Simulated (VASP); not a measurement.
# TiGa6 (P4/mmm) in VASP: single point with PBE

Aim: the single point of TiGa6 with PBE.

Everything below comes from runs of VASP 6.6.1. Logs are shortened: lines on timing, memory, paths and dates and some standing lists are left out, and cuts for length are marked.

**1. The cell of the first run**

The structure is tetragonal, space group P4/mmm (No. 123). Conventional cell: a = 5.632 Å, b = 5.632 Å, c = 3.908 Å, α = 90.00°, β = 90.00°, γ = 90.00°. Ti (site symmetry 4/mmm) has 12 Ga at 2.82 to 2.86 Å within 3.7 Å. Ga (site symmetry m2m) has 8 Ga at 2.68 to 2.95 Å and 2 Ti at 2.86 Å within 3.5 Å. Ga (site symmetry mmm) has 8 Ga at 2.79 Å and 2 Ti at 2.82 Å within 3.7 Å.

The cell was generated, and may not be a known phase.

**2. Single point, PBE**

Input file INCAR:

```
SYSTEM = TiGa6
ALGO = Normal ; EDIFF = 1E-6
ENCUT = 500 ; GGA = PE
GGA_COMPAT = .FALSE. ; ISIF = 2
ISMEAR = 0 ; LASPH = .TRUE.
LCHARG = .FALSE. ; LREAL = .FALSE.
LWAVE = .FALSE. ; NBANDS = 54
NELM = 120 ; PREC = Accurate
SIGMA = 0.2
```

Input file KPOINTS:

```
k-points
0
G
  3 3 3
  0 0 0
```

Input file POSCAR:

```
TiGa6
1.0
    5.6323003557      0.0000000000      0.0000000000
    0.0000000000      5.6323003557      0.0000000000
    0.0000000000      0.0000000000      3.9080703210
Ti Ga
1 6
Direct
    0.0000000000      0.0000000000      0.5000000000
    0.7378440851      0.7378440851      0.0000000000
    0.2621559149      0.2621559149      0.0000000000
    0.2621559149      0.7378440851      0.0000000000
    0.7378440851      0.2621559149      0.0000000000
    0.0000000000      0.5000000000      0.5000000000
    0.5000000000      0.0000000000      0.5000000000
```

Potentials or basis: VASP PAW PBE potentials, release 64 (Ti_sv, Ga_d).

The run is started by

```bash
> cat potpaw_PBE.64/Ti_sv/POTCAR potpaw_PBE.64/Ga_d/POTCAR > POTCAR
> mpirun -np 1 vasp_std > vasp.out
```

OUTCAR:

```text
SYSTEM = TiGa6
   EDIFF = 1E-6
   ENCUT = 500
   GGA = PE
   ISIF = 2
   ISMEAR = 0
   LASPH = .TRUE.
   LREAL = .FALSE.
   NELM = 120
   PREC = Accurate

 ion  position               nearest neighbor table
   1  0.000  0.000  0.500-   6 2.82   7 2.82   6 2.82   7 2.82   2 2.86   3 2.86   2 2.86   3 2.86
                             4 2.86   5 2.86   4 2.86   5 2.86
   2  0.738  0.738  0.000-   4 2.68   5 2.68   6 2.79   7 2.79   6 2.79   7 2.79   1 2.86   1 2.86

   3  0.262  0.262  0.000-   4 2.68   5 2.68   6 2.79   7 2.79   6 2.79   7 2.79   1 2.86   1 2.86

   4  0.262  0.738  0.000-   2 2.68   3 2.68   6 2.79   7 2.79   6 2.79   7 2.79   1 2.86   1 2.86

   5  0.738  0.262  0.000-   2 2.68   3 2.68   6 2.79   7 2.79   6 2.79   7 2.79   1 2.86   1 2.86

   6  0.000  0.500  0.500-   2 2.79   3 2.79   4 2.79   5 2.79   2 2.79   3 2.79   4 2.79   5 2.79
                             1 2.82   1 2.82
   7  0.500  0.000  0.500-   2 2.79   3 2.79   4 2.79   5 2.79   2 2.79   3 2.79   4 2.79   5 2.79
                             1 2.82   1 2.82

  LATTYP: Found a simple tetragonal cell.
 ALAT       =     5.6323003557
 C/A-ratio  =     0.6938675273

  Lattice vectors:

 A1 = (   5.6323003557,   0.0000000000,   0.0000000000)
 A2 = (   0.0000000000,   5.6323003557,   0.0000000000)
 A3 = (   0.0000000000,   0.0000000000,   3.9080703210)

Analysis of symmetry for initial positions (statically):
=====================================================================
 Subroutine PRICEL returns:
 Original cell was already a primitive cell.

 Routine SETGRP: Setting up the symmetry group for a
 simple tetragonal supercell.

 Subroutine GETGRP returns: Found 16 space group operations
 (whereof 16 operations were pure point group operations)
 out of a pool of 16 trial point group operations.

The static configuration has the point symmetry D_4h.

Analysis of symmetry for dynamics (positions and initial velocities):
=====================================================================
 Subroutine PRICEL returns:
 Original cell was already a primitive cell.

 Routine SETGRP: Setting up the symmetry group for a
 simple tetragonal supercell.

 Subroutine GETGRP returns: Found 16 space group operations
 (whereof 16 operations were pure point group operations)
 out of a pool of 16 trial point group operations.

The dynamic configuration has the point symmetry D_4h.

 Subroutine INISYM returns: Found 16 space group operations
 (whereof 16 operations are pure point group operations),
 and found     1 'primitive' translations

----------------------------------------------------------------------------------------

                                     Primitive cell

  volume of cell :     123.9750

  direct lattice vectors                    reciprocal lattice vectors
     5.632300356  0.000000000  0.000000000     0.177547350  0.000000000  0.000000000
     0.000000000  5.632300356  0.000000000     0.000000000  0.177547350  0.000000000
     0.000000000  0.000000000  3.908070321     0.000000000  0.000000000  0.255880759

  length of vectors
     5.632300356  5.632300356  3.908070321     0.177547350  0.177547350  0.255880759

  position of ions in fractional coordinates (direct lattice)
     0.000000000  0.000000000  0.500000000
     0.737844085  0.737844085  0.000000000
     0.262155915  0.262155915  0.000000000
     0.262155915  0.737844085  0.000000000
     0.737844085  0.262155915  0.000000000
     0.000000000  0.500000000  0.500000000
     0.500000000  0.000000000  0.500000000

  ion indices of the primitive-cell ions
   primitive index   ion index
                 1           1
                 2           2
                 3           3
                 4           4
                 5           5
                 6           6
                 7           7

----------------------------------------------------------------------------------------

 KPOINTS: k-points

Automatic generation of k-mesh.
 Grid dimensions read from file:
 generate k-points for:    3    3    3

 Generating k-lattice:

  Cartesian coordinates                     Fractional coordinates (reciprocal lattice)
     0.059182450  0.000000000  0.000000000     0.333333333  0.000000000  0.000000000
     0.000000000  0.059182450  0.000000000     0.000000000  0.333333333  0.000000000
     0.000000000  0.000000000  0.085293586     0.000000000  0.000000000  0.333333333

  Length of vectors
     0.059182450  0.059182450  0.085293586

  Shift w.r.t. Gamma in fractional coordinates (k-lattice)
     0.000000000  0.000000000  0.000000000

 Subroutine IBZKPT returns following result:
 ===========================================

 Found      6 irreducible k-points:

 Following reciprocal coordinates:
            Coordinates               Weight
  0.000000  0.000000  0.000000      1.000000
  0.333333  0.000000  0.000000      4.000000
  0.333333  0.333333  0.000000      4.000000
  0.000000  0.000000  0.333333      2.000000
  0.333333  0.000000  0.333333      8.000000
  0.333333  0.333333  0.333333      8.000000
   k-points           NKPTS =      6   k-points in BZ     NKDIM =      6   number of bands    NBANDS=     54
   number of dos      NEDOS =    301   number of ions     NIONS =      7
   total plane-waves  NPLWV =  52920
   dimension x,y,z NGX =    42 NGY =   42 NGZ =   30
   dimension x,y,z NGXF=    84 NGYF=   84 NGZF=   60
   ions per type =               1   6
   NGX,Y,Z   is equivalent  to a cutoff of  12.40, 12.40, 12.76 a.u.
   NGXF,Y,Z  is equivalent  to a cutoff of  24.79, 24.79, 25.52 a.u.
 SYSTEM =  TiGa6
   PREC   = accura    normal or accurate (medium, high low for compatibility)
   ISTART =      0    job   : 0-new  1-cont  2-samecut
   ICHARG =      2    charge: 1-file 2-atom 10-const
   ISPIN  =      1    spin polarized calculation?
   LNONCOLLINEAR =      F non collinear calculations
   LSORBIT =      F    spin-orbit coupling
   LASPH  =      T    aspherical Exc in radial PAW
   ENCUT  =  500.0 eV  36.75 Ry    6.06 a.u.  10.27 10.27  7.13*2*pi/ulx,y,z
   NELM   =    120;   NELMIN=  2; NELMDL= -5     # of ELM steps
   EDIFF  = 0.1E-05   stopping-criterion for ELM
   LREAL  =      F    real-space projection
   EDIFFG = 0.1E-04   stopping-criterion for IOM
   NSW    =      0    number of steps for IOM
   IBRION =     -1    ionic relax: 0-MD 1-quasi-New 2-CG
   NFREE  =      0    steps in history (QN), initial steepest desc. (CG)
   ISIF   =      2    stress and relaxation
   ISYM   =      2    0-nonsym 1-usesym 2-fastsym
   POTIM  = 0.5000    time-step for ionic-motion
   TEBEG  =    0.0;   TEEND  =   0.0 temperature during run
   PSTRESS=    0.0 pullay stress
   NELECT =      90.0000    total number of electrons
   NUPDOWN=      -1.0000    fix difference up-down
   EMIN   =  10.00;   EMAX   =-10.00  energy-range for DOS
   EFERMI =   0.00;   METHOD = LEGACY
   ISMEAR =     0;   SIGMA  =   0.20  broadening in eV -4-tet -1-fermi 0-gaus
   EFERMI_NEDOS =   21; number of points for ismear=-14 and -15
   IALGO  =     38    algorithm
   IMIX   =      4    mixing-type and parameters
     AMIX     =   0.40;   BMIX     =  1.00
     AMIX_MAG =   1.60;   BMIX_MAG =  1.00
  volume/ion in A,a.u.               =      17.71       119.52
  Fermi-wavevector in a.u.,A,eV,Ry     =   1.471333  2.780416 29.454179  2.164821
  Thomas-Fermi vector in A             =   2.586482
   LORBIT       =      0    0 simple, 1 ext, 2 COOP (PROOUT), +10 PAW based schemes
   GGA     = PE    functional components
   LHFCALC =     F    Hartree Fock is set to
   AEXX    =    0.0000 exact exchange contribution
   IVDW    =     0    specifies the selected vdW correction
   LEPSILON=     F    determine dielectric tensor
   LRPA    =     F    only Hartree local field effects (RPA)
 non-spin polarized calculation
 Gauss-broadening in eV      SIGMA  =   0.20
  energy-cutoff  :      500.00
  volume of cell :      123.97
 maximum number of plane-waves:      3162
 NGX is ok and might be reduce to    42

 number of electron      90.0000020 magnetization

 Free energy of the ion-electron system (eV)
  ---------------------------------------------------
  ext. energy  EPLUGINS =         0.00000000
  ---------------------------------------------------
  free energy    TOTEN  =       -26.51803999 eV

  energy without entropy =      -26.43934832  energy(sigma->0) =      -26.47869416

 E-fermi :   6.0754     XC(G=0): -11.2324

 val. band max:        5.9485196703   @ k =   0.3333   0.3333   0.3333
 cond. band min:       6.0800396883   @ k =   0.3333   0.0000   0.0000
 fundamental gap:      0.1315200180
 Fermi energy:         6.0754381639

 k-point     1 :       0.0000    0.0000    0.0000
  band No.  band energies     occupation
      1     -50.7959      2.00000
      2     -27.0757      2.00000
      3     -27.0757      2.00000
      4     -27.0631      2.00000
      5      -8.8731      2.00000
      6      -8.8492      2.00000
[... 46 lines left out ...]
     53      10.7945      0.00000
     54      10.7945      0.00000

 k-point     2 :       0.3333    0.0000    0.0000
  band No.  band energies     occupation
      1     -50.7959      2.00000
      2     -27.0763      2.00000
      3     -27.0757      2.00000
      4     -27.0631      2.00000
      5      -8.8265      2.00000
      6      -8.8237      2.00000
[... 46 lines left out ...]
     53      10.6264      0.00000
     54      11.0847      0.00000

 k-point     3 :       0.3333    0.3333    0.0000
  band No.  band energies     occupation
      1     -50.7959      2.00000
      2     -27.0763      2.00000
      3     -27.0763      2.00000
      4     -27.0631      2.00000
      5      -8.8538      2.00000
      6      -8.7856      2.00000
[... 46 lines left out ...]
     53      10.2336      0.00000
     54      10.4177      0.00000

 k-point     4 :       0.0000    0.0000    0.3333
  band No.  band energies     occupation
      1     -50.7953      2.00000
      2     -27.0774      2.00000
      3     -27.0742      2.00000
      4     -27.0742      2.00000
      5      -8.7605      2.00000
      6      -8.7605      2.00000
[... 46 lines left out ...]
     53       9.7148      0.00000
     54      10.4215      0.00000

 k-point     5 :       0.3333    0.0000    0.3333
  band No.  band energies     occupation
      1     -50.7953      2.00000
      2     -27.0774      2.00000
      3     -27.0748      2.00000
      4     -27.0742      2.00000
      5      -8.7966      2.00000
      6      -8.7604      2.00000
[... 46 lines left out ...]
     53      10.4393      0.00000
     54      10.7088      0.00000

 k-point     6 :       0.3333    0.3333    0.3333
  band No.  band energies     occupation
      1     -50.7953      2.00000
      2     -27.0774      2.00000
      3     -27.0749      2.00000
      4     -27.0748      2.00000
      5      -8.7736      2.00000
      6      -8.7688      2.00000
[... 46 lines left out ...]
     53      10.9004      0.00000
     54      11.2468      0.00000

------------------------ aborting loop because EDIFF is reached ----------------------------------------

  FORCE on cell =-STRESS in cart. coord.  units (eV):
  Direction    XX          YY          ZZ          XY          YZ          ZX
  --------------------------------------------------------------------------------------
  -------------------------------------------------------------------------------------
  Total        0.1974582      0.1974582     -0.4718821      0.0000000      0.0000000      0.0000000
  in kB        2.5518308      2.5518308     -6.0983179      0.0000000      0.0000000      0.0000000
  external PRESSURE =      -0.3315521 kB  Pullay stress =       0.0000000 kB

 VOLUME and BASIS-vectors are now :
 -----------------------------------------------------------------------------
  energy-cutoff  :      500.00
  volume of cell :      123.97
      direct lattice vectors                 reciprocal lattice vectors
     5.632300356  0.000000000  0.000000000     0.177547350  0.000000000  0.000000000
     0.000000000  5.632300356  0.000000000     0.000000000  0.177547350  0.000000000
     0.000000000  0.000000000  3.908070321     0.000000000  0.000000000  0.255880759

 POSITION                                       TOTAL-FORCE (eV/Angst)
 -----------------------------------------------------------------------------------
      0.00000      0.00000      1.95404         0.000000      0.000000      0.000000
      4.15576      4.15576      0.00000        -0.043356     -0.043356      0.000000
      1.47654      1.47654      0.00000         0.043356      0.043356     -0.000000
      1.47654      4.15576      0.00000         0.043356     -0.043356     -0.000000
      4.15576      1.47654      0.00000        -0.043356      0.043356      0.000000
      0.00000      2.81615      1.95404         0.000000      0.000000      0.000000
      2.81615      0.00000      1.95404         0.000000      0.000000      0.000000
 -----------------------------------------------------------------------------------
    total drift:                                0.000000     -0.000000      0.000000

  FREE ENERGIE OF THE ION-ELECTRON SYSTEM (eV)
  ---------------------------------------------------
  free  energy   TOTEN  =       -26.5180399867 eV

  energy  without entropy=      -26.4393483234  energy(sigma->0) =      -26.47869416
```

Run time: 61 s. Hardware: 1 thread of Intel Xeon (Emerald Rapids), shared host; peak memory 0.22 GiB.

What came out:

```
Free energy            : -26.5180 eV
Pressure               : 0.0 GPa
Largest force          : 0.061 eV/Å
Band gap on the k mesh : zero (bands 45 and 46 overlap by 1.77 eV)
```

Forces in eV/Å, atoms in the order of the input:
```
Ti   0.000  0.000  0.000
Ga  -0.043 -0.043  0.000
Ga   0.043  0.043  0.000
Ga   0.043 -0.043  0.000
Ga  -0.043  0.043  0.000
Ga   0.000  0.000  0.000
Ga   0.000  0.000  0.000
```

Levels at points of the mesh, in eV from the Fermi level:
```
           k point  band 41  band 42  band 43  band 44  band 45  band 46  band 47  band 48
(0.00, 0.00, 0.00)    -1.93    -1.58    -1.58    -1.30     0.17     0.17     1.17     2.52
```

Caveat: the k points lie up to 0.54 Å⁻¹ apart, too coarse for converged energies and pressures of a metal.

The gap in the log of VASP goes by the Fermi energy; the results here count the filled bands.